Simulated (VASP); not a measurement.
Write the native input for VASP 6.6.1 that does the following.

```yaml
Task: single point
Functional: PBE
Dispersion: D3(BJ)
Potentials_or_basis: VASP PAW PBE potentials, release 64 (Mo_sv, S)
Cutoff: 400 eV
k_mesh: 9 × 9 × 1
Occupations: gaussian, width 0.05 eV
Spin: no spin polarisation
Dipole_correction: yes
Further_INCAR_settings: ALGO = Normal; EDIFF = 1e-06; NBANDS = 35; NELMDL = -8
```

The structure of MoS2 lies in POSCAR:

```
MoS2
1.0
    3.1540350539      0.0000000000      0.0000000000
   -1.5770175269      2.7314744811      0.0000000000
    0.0000000000      0.0000000000     23.7698275840
Mo S
2 4
Direct
    0.0000000000      0.0000000000      0.2552587676
    0.0000000000      0.1666666667      0.5465908679
    0.3333333333      0.6666666667      0.3212019004
    0.3333333333      0.6666666667      0.1893156349
    0.3333333333      0.8333333333      0.6125340006
    0.3333333333      0.8333333333      0.4806477351
```

The input as run:

INCAR

```
SYSTEM = MoS2
ALGO = Normal
DIPOL = 0.5 0.5 0.401
EDIFF = 1E-6
ENCUT = 400
GGA = PE
GGA_COMPAT = .False.
IDIPOL = 3
ISIF = 2
ISMEAR = 0
IVDW = 12
LASPH = .True.
LCHARG = .True.
LDIPOL = .True.
LELF = .True.
LREAL = .False.
LVACPOTAV = .True.
LVHAR = .True.
LWAVE = .False.
NBANDS = 35
NELM = 120
NELMDL = -8
PREC = Accurate
SIGMA = 0.05
```

KPOINTS

```
k-points
0
Gamma
  9 9 1
  0 0 0
```

Potentials or basis: VASP PAW PBE potentials, release 64 (Mo_sv, S).

Launch:

```console
$ cat potpaw_PBE.64/Mo_sv/POTCAR potpaw_PBE.64/S/POTCAR > POTCAR
$ mpirun -np 1 vasp_std > vasp.out
```

Results of the run:

| Item | Value |
| --- | --- |
| Largest force | 0.032 eV/Å |
| Band gap on the k mesh | 1.65 eV, indirect (least direct gap 1.77 eV) |
| Dispersion energy per atom | -0.350 eV |

Wall time 4.5 min on 1 thread of AMD EPYC 9R45 (Zen 5) (shared host), peak memory 0.29 GiB.
